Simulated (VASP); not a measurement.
Wanted: the native input for a VASP 6.6.1 run.

- Task: single point
- Functional: r2SCAN
- Potentials or basis: VASP PAW PBE potentials, release 64 (In_d, As)
- Cutoff: 550 eV
- k mesh: 6 × 6 × 6
- Occupations: gaussian, width 0.01 eV
- Spin: no spin polarisation
- Dipole correction: no
- Further INCAR settings: ALGO = Normal; EDIFF = 1e-06; NBANDS = 16

The system is InAs.

```
In As
1.0
     0.00000    3.05385    3.05385
     3.05385    0.00000    3.05385
     3.05385    3.05385    0.00000
In As
1 1
Direct
  0.00000 0.00000 0.00000
  0.25000 0.25000 0.25000
```

The input as run:

POSCAR

```
InAs
1.0
    0.0000000000      3.0538508569      3.0538508569
    3.0538508569      0.0000000000      3.0538508569
    3.0538508569      3.0538508569      0.0000000000
In As
1 1
Direct
    0.0000000000      0.0000000000      0.0000000000
    0.2500000000      0.2500000000      0.2500000000
```

INCAR.step1

```
SYSTEM = InAs
PREC = Accurate
ENCUT = 550
ISMEAR = 0
SIGMA = 0.01
LREAL = .False.
LASPH = .True.
NELM = 120
NBANDS = 16
GGA = PE
ALGO = Normal
EDIFF = 1E-5
LWAVE = .True.
LCHARG = .False.
GGA_COMPAT = .False.
```

INCAR.step2

```
SYSTEM = InAs
PREC = Accurate
ENCUT = 550
EDIFF = 1E-6
ISMEAR = 0
SIGMA = 0.01
LREAL = .False.
LASPH = .True.
NELM = 120
ALGO = Normal
ISIF = 2
LWAVE = .False.
LCHARG = .False.
METAGGA = R2SCAN
LMIXTAU = .True.
NBANDS = 16
ISTART = 1
GGA_COMPAT = .False.
```

KPOINTS

```
regular mesh
0
Gamma
  6 6 6
  0 0 0
```

Potentials or basis: VASP PAW PBE potentials, release 64 (In_d, As).

Command:

```bash
$ cat potpaw_PBE.64/In_d/POTCAR potpaw_PBE.64/As/POTCAR > POTCAR
$ cp INCAR.step1 INCAR
$ mpirun -np 1 vasp_std > vasp.out
$ cp INCAR.step2 INCAR
$ mpirun -np 1 vasp_std > vasp.out
```

Results of the run:

- Pressure: 0.0 GPa
- Band gap on the k mesh: 0.08 eV

Caveat: semilocal functionals underestimate gaps, and a narrow one can read as zero; the PAW data sets were made with another functional, which shifts forces and pressure a little; spin-orbit coupling is left out, which moves the levels of the heavy elements.

It took 75 s on 1 thread of Intel Xeon 8481C (shared host), peak memory 0.22 GiB.
